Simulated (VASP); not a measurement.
# InBCl4 (F-43m) in VASP: further runs, part 2 of 2

VASP 6.6.1.

### Step 3. Single point, PBE, non-collinear spin, zero start, spin-orbit coupling

INCAR

```
ALGO     = Normal         # electronic algorithm
EDIFF    = 1E-6           # SCF threshold, eV
ENCUT    = 500            # plane-wave cutoff, eV
GGA      = PE             # functional
GGA_COMPAT= False        
ISIF     = 2              # what is computed and relaxed
ISMEAR   = 1              # smearing method
LASPH    = True           # aspherical terms in the spheres
LCHARG   = False          # write CHGCAR
LORBIT   = 11             # projections on sites
LORBMOM  = True         
LREAL    = False          # projectors in reciprocal space
LSORBIT  = True           # spin-orbit coupling
LWAVE    = False          # write WAVECAR
MAGMOM   = 0 0 0 0 0 0 0 0 0 0 0 0 0 0 0 0 0 0 # initial moments
NBANDS   = 60             # bands
NELM     = 200            # most SCF steps
PREC     = Accurate       # precision mode
SIGMA    = 0.055          # smearing width, eV
```

KPOINTS

```
k-points
0
Gamma
  4 4 4
```

POSCAR

```
InBCl4
1.0
    0.0000000000      4.0822750000      4.0822750000
    4.0822750000      0.0000000000      4.0822750000
    4.0822750000      4.0822750000      0.0000000000
Cl B In
4 1 1
Direct
    0.6250000000      0.6250000000      0.6250000000
    0.1250000000      0.6250000000      0.6250000000
    0.6250000000      0.6250000000      0.1250000000
    0.6250000000      0.1250000000      0.6250000000
    0.0000000000      0.0000000000      0.0000000000
    0.2500000000      0.2500000000      0.2500000000
```

Potentials or basis: VASP PAW PBE potentials, release 64 (Cl, B, In_d).

The run is started by

```sh
$ cat potpaw_PBE.64/Cl/POTCAR potpaw_PBE.64/B/POTCAR potpaw_PBE.64/In_d/POTCAR > POTCAR
$ mpirun -np 1 vasp_ncl > vasp.out
```

OUTCAR:

```text
EDIFF = 1E-6
   ENCUT = 500
   GGA = PE
   ISIF = 2
   ISMEAR = 1
   LASPH = True
   LORBIT = 11
   LREAL = False
   LSORBIT = True
   NELM = 200
   PREC = Accurate

 ion  position               nearest neighbor table
   1  0.625  0.625  0.625-
   2  0.125  0.625  0.625-
   3  0.625  0.625  0.125-
   4  0.625  0.125  0.625-
   5  0.000  0.000  0.000-
   6  0.250  0.250  0.250-

  LATTYP: Found a face centered cubic cell.
 ALAT       =     8.1645500000

  Lattice vectors:

 A1 = (   0.0000000000,   4.0822750000,   4.0822750000)
 A2 = (   4.0822750000,   0.0000000000,   4.0822750000)
 A3 = (   4.0822750000,   4.0822750000,   0.0000000000)

Analysis of symmetry for initial positions (statically):
=====================================================================
 Subroutine PRICEL returns:
 Original cell was already a primitive cell.

 Routine SETGRP: Setting up the symmetry group for a
 face centered cubic supercell.

 Subroutine GETGRP returns: Found 24 space group operations
 (whereof 24 operations were pure point group operations)
 out of a pool of 48 trial point group operations.

The static configuration has the point symmetry T_d .
[... 951 lines left out ...]
 l=   2
     0.0000000    -0.0012485     0.0000000    -0.0012485    -0.0049897
    -0.0012485     0.0000000    -0.0037423    -0.0012485    -0.0012474
     0.0000000    -0.0037423     0.0000000    -0.0037423     0.0000000
    -0.0012485    -0.0012485    -0.0037423     0.0000000    -0.0012474
    -0.0049897    -0.0012474     0.0000000    -0.0012474     0.0000000
 l=   3
     0.0000000     0.0000000     0.0000000     0.0000000     0.0000000     0.0000000     0.0000000
     0.0000000     0.0000000     0.0000000     0.0000000     0.0000000     0.0000000     0.0000000
     0.0000000     0.0000000     0.0000000     0.0000000     0.0000000     0.0000000     0.0000000
     0.0000000     0.0000000     0.0000000     0.0000000     0.0000000     0.0000000     0.0000000
     0.0000000     0.0000000     0.0000000     0.0000000     0.0000000     0.0000000     0.0000000
     0.0000000     0.0000000     0.0000000     0.0000000     0.0000000     0.0000000     0.0000000
     0.0000000     0.0000000     0.0000000     0.0000000     0.0000000     0.0000000     0.0000000

 total charge

# of ion       s       p       d       tot
------------------------------------------
    1        1.634   3.366   0.000   5.000
    2        1.634   3.366   0.000   5.000
    3        1.634   3.366   0.000   5.000
    4        1.634   3.366   0.000   5.000
    5        1.008   0.221   0.000   1.229
    6        1.164   0.120   9.853  11.136
--------------------------------------------------
tot          8.709  13.805   9.853  32.367

 magnetization (x)

# of ion       s       p       d       tot
------------------------------------------
    1        0.000   0.000   0.000   0.000
    2        0.000   0.000   0.000   0.000
    3       -0.000   0.000   0.000   0.000
    4       -0.000  -0.000   0.000  -0.000
    5       -0.000  -0.000   0.000  -0.000
    6        0.000  -0.000   0.000  -0.000
--------------------------------------------------
tot         -0.000   0.000   0.000   0.000

 magnetization (y)

# of ion       s       p       d       tot
------------------------------------------
    1        0.000   0.000   0.000   0.000
    2        0.000   0.000   0.000   0.000
    3       -0.000  -0.000   0.000  -0.000
    4        0.000   0.000   0.000   0.000
    5        0.000   0.000   0.000   0.000
    6        0.000   0.000   0.000   0.000
--------------------------------------------------
tot         -0.000   0.000   0.000   0.000

 magnetization (z)

# of ion       s       p       d       tot
------------------------------------------
    1        0.000  -0.000   0.000  -0.000
    2       -0.000   0.000   0.000   0.000
    3        0.000   0.000   0.000   0.000
    4        0.000   0.000   0.000   0.000
    5       -0.000   0.000   0.000  -0.000
    6        0.000   0.000  -0.000   0.000
--------------------------------------------------
tot         -0.000   0.000  -0.000   0.000
```

stdout:

```text
POSCAR found type information on POSCAR ClB In
 POSCAR found :  3 types and       6 ions
 scaLAPACK will be used
 LDA part: xc-table for (Slater+PW92), standard interpolation
 POSCAR, INCAR and KPOINTS ok, starting setup
 FFT: planning ... GRIDC
 FFT: planning ... GRID_SOFT
 FFT: planning ... GRID
 WAVECAR not read
 entering main loop
```

Wall time 4.7 min (1 thread of Intel Xeon (Emerald Rapids), shared host); peak memory 0.61 GiB.

What came out:

```
Free energy                                           : -11.0247 eV
Pressure                                              : 3.0 GPa
Net moment                                            : 0.00 μB per cell
Valence electrons inside the program's atomic spheres : Cl 5.00; B 1.23; In 11.14
```

Moments on the atoms (μB; x, y, z):
```
Cl  0.00 0.00 0.00
Cl  0.00 0.00 0.00
Cl  0.00 0.00 0.00
Cl  0.00 0.00 0.00
B   0.00 0.00 0.00
In  0.00 0.00 0.00
```

Caveat: the cell stands under pressure.
